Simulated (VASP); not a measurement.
Set up this calculation in VASP 6.6.1, as the native input.

```
Task                   : single point
Functional             : PBEsol
Potentials or basis    : VASP PAW PBE potentials, release 64 (In_d, Sb)
Cutoff                 : 520 eV
k mesh                 : 12 × 12 × 12
Occupations            : gaussian, width 0.15 eV
Spin                   : no spin polarisation
Dipole correction      : no
Further INCAR settings : ALGO = Normal; EDIFF = 1e-06; NBANDS = 16
```

The structure of InSb lies in POSCAR:

```
InSb
1.0
    0.0000000000      3.1905135000      3.2391000000
    3.1905135000      0.0000000000      3.2391000000
    3.1905135000      3.1905135000      0.0000000000
In Sb
1 1
Direct
    0.0000000000      0.0000000000      0.0000000000
    0.7500000000      0.7500000000      0.7500000000
```

This cell differs from its parent crystal: strain -0.015 along x and y, +0.000 along z.

The input as run:

INCAR

```
SYSTEM = InSb
ALGO = Normal
EDIFF = 1E-6
ENCUT = 520
GGA = PS
ISIF = 2
ISMEAR = 0
LASPH = .True.
LCHARG = .True.
LELF = .True.
LREAL = .False.
LVHAR = .True.
LWAVE = .False.
NBANDS = 16
NELM = 60
PREC = Accurate
SIGMA = 0.15
```

KPOINTS

```
k-points
0
Gamma
  12 12 12
  0 0 0
```

Potentials or basis: VASP PAW PBE potentials, release 64 (In_d, Sb).

The run is started by

```bash
$ cat potpaw_PBE.64/In_d/POTCAR potpaw_PBE.64/Sb/POTCAR > POTCAR
$ mpirun -np 1 vasp_std > vasp.out
```

Results of the run:

The pressure is 2.4 GPa and the band gap on the k mesh is zero (filled and empty bands touch).

Caveat: the cell differs from its parent crystal (strain -0.015 along x and y, +0.000 along z); semilocal functionals underestimate gaps, and a narrow one can read as zero; the PAW data sets were made with another functional, which shifts forces and pressure a little; spin-orbit coupling is left out, which moves the levels of the heavy elements.

It took 3.1 min on 1 thread of Intel(R) Xeon(R) Platinum 8375C CPU @ 2.90GHz (Ice Lake), on a shared host, peak memory 0.33 GiB.
